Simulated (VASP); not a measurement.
# Si2Cl (Fm-3m) in VASP: single point with PBE

Aim: the single point of Si2Cl with PBE.

Everything below comes from runs of VASP 6.6.1. Logs are shortened: lines on timing, memory, paths and dates and some standing lists are left out, and cuts for length are marked.

## Step 1: The cell of the first run

The structure is cubic, space group Fm-3m (No. 225). Conventional cell: a = 6.319 Å, b = 6.319 Å, c = 6.319 Å, α = 90.00°, β = 90.00°, γ = 90.00°. Within 3.6 Å of Si (site symmetry -43m) lie 4 Cl at 2.74 Å and 6 Si at 3.16 Å. Cl (site symmetry m-3m) has 8 Si at 2.74 Å within 3.6 Å.

## Step 2: Single point, PBE

The input, POSCAR:

```
Si2Cl
1.0
    0.0000000000      3.1595031872      3.1595031872
    3.1595031872      0.0000000000      3.1595031872
    3.1595031872      3.1595031872      0.0000000000
Si Cl
2 1
Direct
    0.2500000000      0.2500000000      0.2500000000
    0.7500000000      0.7500000000      0.7500000000
    0.0000000000      0.0000000000      0.0000000000
```

The input, INCAR.step1:

```
SYSTEM = Si2Cl
PREC     = Accurate       ! precision mode
ENCUT    = 400            ! plane-wave cutoff, eV
EDIFF    = 1E-6           ! SCF threshold, eV
ISMEAR   = 0              ! smearing method
SIGMA    = 0.1            ! smearing width, eV
LREAL    = .False.        ! projectors in reciprocal space
LASPH    = .True.         ! aspherical terms in the spheres
NELM     = 120            ! most SCF steps
ALGO     = Normal         ! electronic algorithm
ISIF     = 2              ! what is computed and relaxed
LWAVE    = .False.        ! write WAVECAR
LCHARG   = .True.         ! write CHGCAR
GGA      = PE             ! functional
NBANDS   = 14             ! bands
GGA_COMPAT= .False.      
NEDOS    = 2001           ! points of the DOS
LORBIT   = 11             ! projections on sites
```

The input, KPOINTS.step1:

```
Automatic mesh
0
Gamma
  12 12 12
  0 0 0
```

The input, INCAR.step2:

```
SYSTEM = Si2Cl
PREC     = Accurate       ! precision mode
ENCUT    = 400            ! plane-wave cutoff, eV
EDIFF    = 1E-6           ! SCF threshold, eV
ISMEAR   = -5             ! smearing method
SIGMA    = 0.1            ! smearing width, eV
LREAL    = .False.        ! projectors in reciprocal space
LASPH    = .True.         ! aspherical terms in the spheres
NELM     = 120            ! most SCF steps
ALGO     = Normal         ! electronic algorithm
ISIF     = 2              ! what is computed and relaxed
LWAVE    = .False.        ! write WAVECAR
LCHARG   = .False.        ! write CHGCAR
GGA      = PE             ! functional
LORBIT   = 11             ! projections on sites
NBANDS   = 14             ! bands
NEDOS    = 1001           ! points of the DOS
ICHARG   = 11             ! starting density
GGA_COMPAT= .False.
```

The input, KPOINTS.step2:

```
Automatic mesh
0
Gamma
  18 18 18
  0 0 0
```

Potentials or basis: VASP PAW PBE potentials, release 64 (Si, Cl).

Launch:

```bash
> cat potpaw_PBE.64/Si/POTCAR potpaw_PBE.64/Cl/POTCAR > POTCAR
> cp INCAR.step1 INCAR
> cp KPOINTS.step1 KPOINTS
> mpirun -np 1 vasp_std > vasp.out
> cp INCAR.step2 INCAR
> cp KPOINTS.step2 KPOINTS
> mpirun -np 1 vasp_std > vasp.out
```

OUTCAR:

```text
SYSTEM = Si2Cl
   PREC = Accurate
   ENCUT = 400
   EDIFF = 1E-6
   ISMEAR = -5
   LREAL = .False.
   LASPH = .True.
   NELM = 120
   ISIF = 2
   GGA = PE
   LORBIT = 11
   ICHARG = 11

 ion  position               nearest neighbor table
   1  0.250  0.250  0.250-   3 2.74   3 2.74   3 2.74   3 2.74
   2  0.750  0.750  0.750-   3 2.74   3 2.74   3 2.74   3 2.74
   3  0.000  0.000  0.000-   2 2.74   2 2.74   2 2.74   1 2.74   1 2.74   1 2.74   2 2.74   1 2.74

  LATTYP: Found a face centered cubic cell.
 ALAT       =     6.3190063744

  Lattice vectors:

 A1 = (   0.0000000000,   3.1595031872,   3.1595031872)
 A2 = (   3.1595031872,   0.0000000000,   3.1595031872)
 A3 = (   3.1595031872,   3.1595031872,   0.0000000000)

Analysis of symmetry for initial positions (statically):
=====================================================================
 Subroutine PRICEL returns:
 Original cell was already a primitive cell.

 Routine SETGRP: Setting up the symmetry group for a
 face centered cubic supercell.

 Subroutine GETGRP returns: Found 48 space group operations
 (whereof 48 operations were pure point group operations)
 out of a pool of 48 trial point group operations.

The static configuration has the point symmetry O_h .

Analysis of symmetry for dynamics (positions and initial velocities):
=====================================================================
 Subroutine PRICEL returns:
 Original cell was already a primitive cell.

 Routine SETGRP: Setting up the symmetry group for a
 face centered cubic supercell.

 Subroutine GETGRP returns: Found 48 space group operations
 (whereof 48 operations were pure point group operations)
 out of a pool of 48 trial point group operations.

The dynamic configuration has the point symmetry O_h .

 Subroutine INISYM returns: Found 48 space group operations
 (whereof 48 operations are pure point group operations),
 and found     1 'primitive' translations

----------------------------------------------------------------------------------------

                                     Primitive cell

  volume of cell :      63.0792

  direct lattice vectors                    reciprocal lattice vectors
     0.000000000  3.159503187  3.159503187    -0.158252728  0.158252728  0.158252728
     3.159503187  0.000000000  3.159503187     0.158252728 -0.158252728  0.158252728
     3.159503187  3.159503187  0.000000000     0.158252728  0.158252728 -0.158252728

  length of vectors
     4.468212258  4.468212258  4.468212258     0.274101766  0.274101766  0.274101766

  position of ions in fractional coordinates (direct lattice)
     0.250000000  0.250000000  0.250000000
     0.750000000  0.750000000  0.750000000
     0.000000000  0.000000000  0.000000000

  ion indices of the primitive-cell ions
   primitive index   ion index
                 1           1
                 2           2
                 3           3

----------------------------------------------------------------------------------------

 KPOINTS: Automatic mesh

Automatic generation of k-mesh.
 Grid dimensions read from file:
 generate k-points for:   18   18   18

 Generating k-lattice:

  Cartesian coordinates                     Fractional coordinates (reciprocal lattice)
    -0.008791818  0.008791818  0.008791818     0.055555556  0.000000000  0.000000000
     0.008791818 -0.008791818  0.008791818     0.000000000  0.055555556  0.000000000
     0.008791818  0.008791818 -0.008791818     0.000000000  0.000000000  0.055555556

  Length of vectors
     0.015227876  0.015227876  0.015227876

  Shift w.r.t. Gamma in fractional coordinates (k-lattice)
     0.000000000  0.000000000  0.000000000

 TETIRR: Found    806 inequivalent tetrahedra from    34992

 Subroutine IBZKPT returns following result:
 ===========================================

 Found    195 irreducible k-points:

 Following reciprocal coordinates:
            Coordinates               Weight
  0.000000  0.000000  0.000000      1.000000
  0.055556  0.000000  0.000000      8.000000
  0.111111  0.000000  0.000000      8.000000
  0.166667  0.000000  0.000000      8.000000
  0.222222  0.000000  0.000000      8.000000
  0.277778  0.000000  0.000000      8.000000
[... 16 lines left out ...]
 -0.277778  0.055556  0.000000     24.000000
 -0.222222  0.055556  0.000000     24.000000
 [... further k-points ...]
   k-points           NKPTS =    195   k-points in BZ     NKDIM =    195   number of bands    NBANDS=     14
   number of dos      NEDOS =   1001   number of ions     NIONS =      3
   total plane-waves  NPLWV =  27000
   dimension x,y,z NGX =    30 NGY =   30 NGZ =   30
   dimension x,y,z NGXF=    60 NGYF=   60 NGZF=   60
   ions per type =               2   1
   NGX,Y,Z   is equivalent  to a cutoff of  11.16, 11.16, 11.16 a.u.
   NGXF,Y,Z  is equivalent  to a cutoff of  22.32, 22.32, 22.32 a.u.
 SYSTEM =  Si2Cl
   PREC   = accura    normal or accurate (medium, high low for compatibility)
   ISTART =      0    job   : 0-new  1-cont  2-samecut
   ICHARG =     11    charge: 1-file 2-atom 10-const
   ISPIN  =      1    spin polarized calculation?
   LNONCOLLINEAR =      F non collinear calculations
   LSORBIT =      F    spin-orbit coupling
   LASPH  =      T    aspherical Exc in radial PAW
   ENCUT  =  400.0 eV  29.40 Ry    5.42 a.u.   7.29  7.29  7.29*2*pi/ulx,y,z
   NELM   =    120;   NELMIN=  2; NELMDL=  0     # of ELM steps
   EDIFF  = 0.1E-05   stopping-criterion for ELM
   LREAL  =      F    real-space projection
   EDIFFG = 0.1E-04   stopping-criterion for IOM
   NSW    =      0    number of steps for IOM
   IBRION =     -1    ionic relax: 0-MD 1-quasi-New 2-CG
   NFREE  =      0    steps in history (QN), initial steepest desc. (CG)
   ISIF   =      2    stress and relaxation
   ISYM   =      2    0-nonsym 1-usesym 2-fastsym
   POTIM  = 0.5000    time-step for ionic-motion
   TEBEG  =    0.0;   TEEND  =   0.0 temperature during run
   PSTRESS=    0.0 pullay stress
   NELECT =      15.0000    total number of electrons
   NUPDOWN=      -1.0000    fix difference up-down
   EMIN   =  10.00;   EMAX   =-10.00  energy-range for DOS
   EFERMI =   0.00;   METHOD = LEGACY
   ISMEAR =    -5;   SIGMA  =   0.10  broadening in eV -4-tet -1-fermi 0-gaus
   EFERMI_NEDOS =   21; number of points for ismear=-14 and -15
   IALGO  =     38    algorithm
   IMIX   =      4    mixing-type and parameters
     AMIX     =   0.40;   BMIX     =  1.00
     AMIX_MAG =   1.60;   BMIX_MAG =  1.00
  volume/ion in A,a.u.               =      21.03       141.89
  Fermi-wavevector in a.u.,A,eV,Ry     =   1.014246  1.916646 13.996233  1.028694
  Thomas-Fermi vector in A             =   2.147462
   LORBIT       =     11    0 simple, 1 ext, 2 COOP (PROOUT), +10 PAW based schemes
   GGA     = PE    functional components
   LHFCALC =     F    Hartree Fock is set to
   AEXX    =    0.0000 exact exchange contribution
   IVDW    =     0    specifies the selected vdW correction
   LEPSILON=     F    determine dielectric tensor
   LRPA    =     F    only Hartree local field effects (RPA)
 non-spin polarized calculation
 Fermi weights with tetrahedron method with Bloechl corrections
  energy-cutoff  :      400.00
  volume of cell :       63.08
 maximum number of plane-waves:      1167
 NGX is ok and might be reduce to    30

 number of electron      14.9999999 magnetization

 Free energy of the ion-electron system (eV)
  ---------------------------------------------------
  ext. energy  EPLUGINS =         0.00000000
  ---------------------------------------------------
  free energy    TOTEN  =        -9.09153164 eV

  energy without entropy =       -9.09153164  energy(sigma->0) =       -9.09153164

 E-fermi :   5.5672     XC(G=0):  -9.5834

 val. band max:        5.5567779156   @ k =  -0.3333   0.1667   0.0000
 cond. band min:       5.5508116681   @ k =  -0.3889   0.2778   0.1111
 fundamental gap:     -0.0059662475
 Fermi energy:         5.5672219872

 k-point     1 :       0.0000    0.0000    0.0000
  band No.  band energies     occupation
      1     -11.8482      2.00000
      2      -2.1932      2.00000
      3       0.0968      2.00000
      4       0.0968      2.00000
      5       0.0968      2.00000
      6       2.1330      2.00000
      7       4.2905      2.00000
      8       4.2905      2.00000
      9       4.2905      2.00000
     10       9.1665      0.00000
     11       9.1665      0.00000
     12       9.1665      0.00000
     13      10.3310      0.00000
     14      10.3310      0.00000

 k-point     2 :       0.0556    0.0000    0.0000
  band No.  band energies     occupation
      1     -11.8396      2.00000
      2      -2.2623      2.00000
      3       0.0813      2.00000
      4       0.0813      2.00000
      5       0.1486      2.00000
      6       1.9894      2.00000
      7       4.3280      2.00000
      8       4.3280      2.00000
      9       4.5244      2.00000
     10       8.9334      0.00000
     11       8.9334      0.00000
     12       9.1112      0.00000
     13      10.6477      0.00000
     14      10.6477      0.00000

 k-point     3 :       0.1111    0.0000    0.0000
  band No.  band energies     occupation
      1     -11.8144      2.00000
      2      -2.4410      2.00000
      3       0.0381      2.00000
      4       0.0381      2.00000
      5       0.2256      2.00000
      6       1.7628      2.00000
      7       4.4328      2.00000
      8       4.4328      2.00000
      9       5.0609      2.13594
     10       8.5394      0.00000
     11       8.5394      0.00000
     12       8.9745      0.00000
     13      11.2938      0.00000
     14      11.2938      0.00000
[... 324 lines left out ...]
 k-point    23 :      -0.2778    0.0556    0.0000
  band No.  band energies     occupation
      1     -11.6490      2.00000
      2      -3.2340      2.00000
      3      -0.8210      2.00000
      4      -0.1554      2.00000
      5       0.1088      2.00000
      6       2.5243      2.00000
      7       4.9689      2.00000
      8       4.9714      2.00000
      9       6.7905      0.00000
     10       7.4757      0.00000
     11       7.9399      0.00000
     12       9.0140      0.00000
     13      12.3594      0.00000
     14      13.3010      0.00000

 k-point    24 :      -0.2222    0.0556    0.0000
  band No.  band energies     occupation
      1     -11.7022      2.00000
      2      -3.0182      2.00000
      3      -0.5788      2.00000
      4      -0.0811      2.00000
      5       0.2356      2.00000
      6       2.0764      2.00000
      7       4.8225      2.00000
      8       4.8663      2.00000
      9       6.4802      0.00000
     10       7.5271      0.00000
     11       7.9841      0.00000
     12       9.0743      0.00000
     13      12.6487      0.00000
     14      12.7698      0.00000

 [... further k-points ...]
[... 5 lines left out ...]
  --------------------------------------------------------------------------------------
  -------------------------------------------------------------------------------------
  Total        0.1347050      0.1347050      0.1347050      0.0000000     -0.0000000      0.0000000
  in kB        3.4214314      3.4214314      3.4214314      0.0000000     -0.0000000      0.0000000
  external PRESSURE =       3.4214314 kB  Pullay stress =       0.0000000 kB

 VOLUME and BASIS-vectors are now :
 -----------------------------------------------------------------------------
  energy-cutoff  :      400.00
  volume of cell :       63.08
      direct lattice vectors                 reciprocal lattice vectors
     0.000000000  3.159503187  3.159503187    -0.158252728  0.158252728  0.158252728
     3.159503187  0.000000000  3.159503187     0.158252728 -0.158252728  0.158252728
     3.159503187  3.159503187  0.000000000     0.158252728  0.158252728 -0.158252728

 POSITION                                       TOTAL-FORCE (eV/Angst)
 -----------------------------------------------------------------------------------
      1.57975      1.57975      1.57975        -0.000000     -0.000000     -0.000000
      4.73925      4.73925      4.73925         0.000000      0.000000      0.000000
      0.00000      0.00000      0.00000        -0.000000      0.000000      0.000000
 -----------------------------------------------------------------------------------
    total drift:                                0.000000     -0.000000     -0.000000

  FREE ENERGIE OF THE ION-ELECTRON SYSTEM (eV)
  ---------------------------------------------------
  free  energy   TOTEN  =        -9.0915316376 eV

  energy  without entropy=       -9.0915316376  energy(sigma->0) =       -9.09153164

 total charge

# of ion       s       p       d       tot
------------------------------------------
    1        0.953   0.522   0.000   1.475
    2        0.953   0.522   0.000   1.475
    3        1.646   3.356   0.000   5.002
--------------------------------------------------
tot          3.552   4.401   0.000   7.953
```

Wall time 2.9 min (1 thread of Intel Xeon (Emerald Rapids), shared host); peak memory 0.22 GiB.

Results:

```yaml
Valence_electrons_inside_the_program's_atomic_spheres: Si 1.48; Cl 5.00
```

Caveat: an odd number of electrons without spin polarisation forces a metal; a magnetic or distorted state may lie lower.
